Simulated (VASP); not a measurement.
# MgSi15C15 (a cell with a defect) in VASP: settings compared

MgSi15C15 (a cell with a defect) is run at these levels: PBE, LDA, r2SCAN; tasks: single point.

Everything below comes from runs of VASP 6.6.1. Logs are shortened: lines on timing, memory, paths and dates and some standing lists are left out, and cuts for length are marked.

### 1 The cell of the first run

The cell holds a defect, 31 atoms: a = 6.188 Å, b = 6.188 Å, c = 10.129 Å, α = 90.00°, β = 90.00°, γ = 120.00°.

### 2 Single point, PBE

Contents of INCAR:

```
SYSTEM = MgSi15C15
PREC     = Accurate       ! precision mode
ENCUT    = 520            ! plane-wave cutoff, eV
EDIFF    = 1E-6           ! SCF threshold, eV
ISMEAR   = -1             ! smearing method
SIGMA    = 0.01           ! smearing width, eV
LREAL    = Auto         
LASPH    = .TRUE.         ! aspherical terms in the spheres
NELM     = 120            ! most SCF steps
ALGO     = Normal         ! electronic algorithm
ISIF     = 2              ! what is computed and relaxed
LWAVE    = .FALSE.        ! write WAVECAR
LCHARG   = .FALSE.        ! write CHGCAR
GGA      = PE             ! functional
NBANDS   = 82             ! bands
NELECT   = 120.0        
GGA_COMPAT= .FALSE.
```

Contents of KPOINTS:

```
Automatic mesh
0
Gamma
  1 1 1
  0.25 0.25 0.25
```

Contents of POSCAR:

```
MgSi15C15
1.0
    6.1879230300      0.0000000600      0.0000000000
   -3.0939615600      5.3588985100      0.0000000000
    0.0000000000      0.0000000000     10.1287833600
Si Mg C
15 1 15
Direct
    0.3271205173      0.1564177748      0.9396775172
   -0.0113912683     -0.0096698975      0.6884582039
    0.0045814452      0.0063402954      0.1842994300
    0.3278126667      0.6639056466      0.9400153663
    0.1512303793      0.8257956337      0.4328755828
   -0.0075075718      0.4897073523      0.6884409264
    0.0060640673      0.5021852895      0.1859296357
    0.8313956641      0.1626692404      0.9372508684
    0.6935067981      0.3134507876      0.4252600581
    0.4996813680     -0.0046636505      0.6871487673
    0.4913466674     -0.0022885355      0.1844550262
    0.8404165179      0.6676526795      0.9411782897
    0.6968714945      0.8920101676      0.4234041590
    0.5013749772      0.4947242358      0.7387428217
    0.4980381448      0.4999217591      0.1834678395
    0.1855649117      0.3356073987      0.4424549169
    0.3258318953      0.1525496292      0.7473642915
    0.1727022295      0.3388080566      0.2380476425
   -0.0033205058     -0.0022159404     -0.0008627887
    0.3280428914      0.6610483430      0.7477329439
    0.1614647841      0.8341191724      0.2482512372
   -0.0169927894      0.5082428779      0.5060913851
   -0.0043303964      0.4951176058      0.0000234974
    0.8292135980      0.1590759647      0.7499635178
    0.6663756419      0.3365646796      0.2459242055
    0.4840253253     -0.0068321930      0.5001892942
    0.4979578548     -0.0030194694     -0.0010225315
    0.8408510314      0.6644796394      0.7545486687
    0.6644101228      0.8358092529      0.2446140777
    0.9723652243      0.9606076570      0.5072082023
    0.5005359878      0.4982076009     -0.0064319670
```

Potentials or basis: VASP PAW PBE potentials, release 64 (Si, Mg, C).

Command:

```console
cat potpaw_PBE.64/Si/POTCAR potpaw_PBE.64/Mg/POTCAR potpaw_PBE.64/C/POTCAR > POTCAR
mpirun -np 1 vasp_std > vasp.out
```

OUTCAR:

```text
SYSTEM = MgSi15C15
   PREC = Accurate
   ENCUT = 520
   EDIFF = 1E-6
   ISMEAR = -1
   LREAL = Auto
   LASPH = .TRUE.
   NELM = 120
   ISIF = 2
   GGA = PE
   NELECT = 120.0

 ion  position               nearest neighbor table
   1  0.327  0.156  0.940-  27 1.87  19 1.87  31 1.91  17 1.95  14 2.73  12 3.02   3 3.02  11 3.02
                             4 3.05  15 3.08   8 3.09   8 3.10  10 3.12   2 3.13   4 3.14
   2  0.989  0.990  0.688-  30 1.84  24 1.87  28 1.87  17 1.90  10 3.04   8 3.08   6 3.08  14 3.08
                            12 3.09  16 3.11   6 3.11  13 3.12   1 3.13   5 3.13  10 3.15
   3  0.005  0.006  0.184-  18 1.86  19 1.88  21 1.88  29 1.92  13 2.94   1 3.02  11 3.04  15 3.05
                            12 3.06   8 3.06   7 3.06   5 3.07   7 3.12  15 3.13  16 3.16
   4  0.328  0.664  0.940-  23 1.88  27 1.88  31 1.89  20 1.95  14 2.74  12 3.03   7 3.03  15 3.05
                             1 3.05  11 3.05   8 3.09   8 3.10  10 3.12   6 3.12   1 3.14
   5  0.151  0.826  0.433-  30 1.85  22 1.86  21 1.87  26 1.91   9 3.02  13 3.04   7 3.05  16 3.06
                             3 3.07  11 3.11   2 3.13  16 3.15
   6  0.992  0.490  0.688-  22 1.85  28 1.87  24 1.88  20 1.90  10 3.05   8 3.07   2 3.08  14 3.10
                             2 3.11  16 3.11  12 3.11   9 3.11   4 3.12  10 3.13
   7  0.006  0.502  0.186-  18 1.85  23 1.88  21 1.89  25 1.92   9 2.95   4 3.03  11 3.04   5 3.05
                            12 3.05  15 3.05   3 3.06   8 3.11   3 3.12  15 3.14  16 3.19
   8  0.831  0.163  0.937-  19 1.88  23 1.89  27 1.89  24 1.90   3 3.06   6 3.07   2 3.08   4 3.09
                             1 3.09  12 3.09  10 3.09  11 3.10  12 3.10   1 3.10   4 3.10   7 3.11
   9  0.694  0.313  0.425-  22 1.78  25 1.84  26 1.90  13 2.62   7 2.95  11 2.98  16 2.98   5 3.02
                             6 3.11  16 3.22
  10  0.500  0.995  0.687-  17 1.88  24 1.88  20 1.89  26 1.90   2 3.04   6 3.05   8 3.09   4 3.12
                             1 3.12  14 3.13  13 3.13   6 3.13  14 3.15   2 3.15
  11  0.491  0.998  0.184-  27 1.88  21 1.88  29 1.90  25 1.92  13 2.96   9 2.98   1 3.02   7 3.04
                             3 3.04   4 3.05  15 3.09   8 3.10  15 3.10   5 3.11
  12  0.840  0.668  0.941-  23 1.86  19 1.86  28 1.89  31 1.90  14 2.74   1 3.02   4 3.03   7 3.05
                             3 3.06  15 3.06   2 3.09   8 3.09   8 3.10   6 3.11
  13  0.697  0.892  0.423-  30 1.76  29 1.84  26 1.89   9 2.62  16 2.90   3 2.94  11 2.96   5 3.04
                             2 3.12  10 3.13  16 3.32
  14  0.501  0.495  0.739-  20 1.82  28 1.83  17 1.84  31 2.58   1 2.73  12 2.74   4 2.74   2 3.08
                             6 3.10  10 3.13  10 3.15
  15  0.498  0.500  0.183-  18 1.83  25 1.89  29 1.90  31 1.92   4 3.05   7 3.05   3 3.05  12 3.06
                             1 3.08  11 3.09  11 3.10  16 3.11   3 3.13   7 3.14
  16  0.186  0.336  0.442-  18 2.07  22 2.11  30 2.12  13 2.90   9 2.98   5 3.06   2 3.11   6 3.11
                            15 3.11   5 3.15   3 3.16   7 3.19   9 3.22  13 3.32
  17  0.326  0.153  0.747-  14 1.84  10 1.88   2 1.90   1 1.95
  18  0.173  0.339  0.238-  15 1.83   7 1.85   3 1.86  16 2.07
  19  0.997  0.998  0.999-  12 1.86   1 1.87   3 1.88   8 1.88
  20  0.328  0.661  0.748-  14 1.82  10 1.89   6 1.90   4 1.95
  21  0.161  0.834  0.248-   5 1.87   3 1.88  11 1.88   7 1.89
  22  0.983  0.508  0.506-   9 1.78   6 1.85   5 1.86  16 2.11
  23  0.996  0.495  0.000-  12 1.86   4 1.88   7 1.88   8 1.89
  24  0.829  0.159  0.750-   2 1.87  10 1.88   6 1.88   8 1.90
  25  0.666  0.337  0.246-   9 1.84  15 1.89   7 1.92  11 1.92
[... 205 lines left out ...]
  Thomas-Fermi vector in A             =   2.298222
   LORBIT       =      0    0 simple, 1 ext, 2 COOP (PROOUT), +10 PAW based schemes
   GGA     = PE    functional components
   LHFCALC =     F    Hartree Fock is set to
   AEXX    =    0.0000 exact exchange contribution
   IVDW    =     0    specifies the selected vdW correction
   LEPSILON=     F    determine dielectric tensor
   LRPA    =     F    only Hartree local field effects (RPA)
 non-spin polarized calculation
  energy-cutoff  :      520.00
  volume of cell :      335.88
 maximum number of plane-waves:      9024
 NGX is ok and might be reduce to    48
   NGX = 23   NGY = 23   NGZ = 37

 number of electron     120.0000000 magnetization

 Free energy of the ion-electron system (eV)
  ---------------------------------------------------
  ext. energy  EPLUGINS =         0.00000000
  ---------------------------------------------------
  free energy    TOTEN  =      -243.95081370 eV

  energy without entropy =     -243.95081370  energy(sigma->0) =     -243.95081370

 E-fermi :   7.6752     XC(G=0): -11.0293

 val. band max:        7.4313223172   @ k =   0.5000  -0.2500   0.2500
 cond. band min:       8.1190429199   @ k =  -0.2500  -0.2500   0.2500
 fundamental gap:      0.6877206027
 Fermi energy:         7.6751815552

 k-point     1 :       0.2500    0.2500    0.2500
  band No.  band energies     occupation
      1      -6.9227      2.00000
      2      -6.3732      2.00000
      3      -5.9905      2.00000
      4      -5.8527      2.00000
      5      -5.4442      2.00000
      6      -5.1142      2.00000
[... 439 lines left out ...]
     71      12.6265      0.00000
     72      12.9996      0.00000
 [bands above 72 left out]

------------------------ aborting loop because EDIFF is reached ----------------------------------------

  FORCE on cell =-STRESS in cart. coord.  units (eV):
  Direction    XX          YY          ZZ          XY          YZ          ZX
  --------------------------------------------------------------------------------------
  -------------------------------------------------------------------------------------
  Total      -17.7221580    -15.7874579     -5.7385286     -4.6202512     -2.0949812     -1.4051591
  in kB      -84.5375130    -75.3086857    -27.3736941    -22.0393333     -9.9933935     -6.7028323
  external PRESSURE =     -62.4066309 kB  Pullay stress =       0.0000000 kB

 VOLUME and BASIS-vectors are now :
 -----------------------------------------------------------------------------
  energy-cutoff  :      520.00
  volume of cell :      335.88
      direct lattice vectors                 reciprocal lattice vectors
     6.187923030  0.000000060  0.000000000     0.161605112  0.093302757  0.000000000
    -3.093961560  5.358898510  0.000000000    -0.000000002  0.186605511  0.000000000
     0.000000000  0.000000000 10.128783360     0.000000000  0.000000000  0.098728541

 POSITION                                       TOTAL-FORCE (eV/Angst)
 -----------------------------------------------------------------------------------
      1.54025      0.83823      9.51779        -0.042019      0.122975      0.040990
      3.05339      5.30708      6.97324         0.117469      0.009906      0.075424
      0.00873      0.03398      1.86673        -0.028125      0.148097      0.109265
     -0.02562      3.55780      9.52121        -0.136286      0.061773      0.074944
     -1.61918      4.42536      4.38450         0.204196     -0.139095      0.012762
      4.62633      2.62429      6.97307        -0.014463     -0.034768     -0.039796
[... 23 lines left out ...]
      3.04484      5.14780      5.13740         0.120221      0.050533      0.012587
      1.55584      2.66984     10.06364         0.140591     -0.047446      0.072541
 -----------------------------------------------------------------------------------
    total drift:                                0.012380      0.019797      0.009986

  FREE ENERGIE OF THE ION-ELECTRON SYSTEM (eV)
  ---------------------------------------------------
  free  energy   TOTEN  =      -243.9508136993 eV

  energy  without entropy=     -243.9508136993  energy(sigma->0) =     -243.95081370
```

OSZICAR:

```text
N       E                     dE             d eps       ncg     rms          rms(c)
DAV:   1     0.356550952305E+03    0.35655E+03   -0.54337E+04   984   0.131E+03
DAV:   2    -0.231349778950E+03   -0.58790E+03   -0.56137E+03  1212   0.229E+02
DAV:   3    -0.272060508722E+03   -0.40711E+02   -0.40371E+02  1208   0.588E+01
DAV:   4    -0.272998837036E+03   -0.93833E+00   -0.93550E+00  1248   0.985E+00
DAV:   5    -0.273023028979E+03   -0.24192E-01   -0.24166E-01  1224   0.159E+00    0.341E+01
DAV:   6    -0.244790632619E+03    0.28232E+02   -0.90223E+01  1128   0.235E+01    0.149E+01
DAV:   7    -0.244121790294E+03    0.66884E+00   -0.84112E+00  1224   0.788E+00    0.672E+00
DAV:   8    -0.243975567404E+03    0.14622E+00   -0.89570E-01  1184   0.286E+00    0.252E+00
DAV:   9    -0.243948479873E+03    0.27088E-01   -0.19931E-01  1160   0.134E+00    0.570E-01
DAV:  10    -0.243949995150E+03   -0.15153E-02   -0.21978E-02  1152   0.459E-01    0.299E-01
DAV:  11    -0.243950550830E+03   -0.55568E-03   -0.18375E-03  1248   0.157E-01    0.140E-01
DAV:  12    -0.243950774735E+03   -0.22391E-03   -0.59752E-04  1176   0.848E-02    0.539E-02
DAV:  13    -0.243950811969E+03   -0.37233E-04   -0.12017E-04  1152   0.380E-02    0.154E-02
DAV:  14    -0.243950812958E+03   -0.98986E-06   -0.19408E-05  1232   0.142E-02    0.747E-03
DAV:  15    -0.243950813699E+03   -0.74090E-06   -0.28460E-06   856   0.614E-03
   1 F= -.24395081E+03 E0= -.24395081E+03  d E =-.270100E-11
```

stdout:

```text
POSCAR found type information on POSCAR SiMgC
 POSCAR found :  3 types and      31 ions
 scaLAPACK will be used
 LDA part: xc-table for (Slater+PW92), standard interpolation
 POSCAR, INCAR and KPOINTS ok, starting setup
 FFT: planning ... GRIDC
 FFT: planning ... GRID_SOFT
 FFT: planning ... GRID
 WAVECAR not read
 entering main loop
 the old and the new charge density differ
 old charge density:   122.00000 new  120.00000
    0.341E+01
```

It took 8.6 min on 1 thread of Intel Xeon 8259CL, shared host; peak memory 0.49 GiB.

Results:

```
Free energy   : -243.9508 eV
Largest force : 0.493 eV/Å
```

Forces on the atoms (eV/Å):
```
Si  -0.042  0.123  0.041
Si   0.117  0.010  0.075
Si  -0.028  0.148  0.109
Si  -0.136  0.062  0.075
Si   0.204 -0.139  0.013
Si  -0.014 -0.035 -0.040
Si  -0.021  0.048 -0.050
Si  -0.158  0.086 -0.009
Si   0.478 -0.084  0.088
Si   0.107 -0.058 -0.026
Si  -0.072  0.061 -0.016
Si  -0.154 -0.047  0.051
Si  -0.155 -0.075 -0.186
Si   0.190 -0.065  0.049
Si  -0.193  0.046 -0.060
Mg  -0.061  0.056 -0.084
C   -0.173  0.181 -0.032
C    0.177 -0.158  0.067
C    0.057 -0.088 -0.040
C   -0.182  0.195 -0.115
C    0.160 -0.077 -0.051
C   -0.461 -0.040 -0.026
C    0.152 -0.015 -0.093
C   -0.168  0.114  0.037
C    0.090 -0.181  0.049
C   -0.028  0.068 -0.034
C    0.049 -0.031  0.014
C   -0.205 -0.091 -0.046
C    0.210 -0.019  0.153
C    0.120  0.051  0.013
C    0.141 -0.047  0.073
```

Caveat: the k points lie up to 0.59 Å⁻¹ apart; the cell carries a net charge on a neutralising background, which shifts energy and pressure; the cell is charged against a uniform background, so pressure and absolute levels hang on convention.

(Part 1 of 4 ends here.)
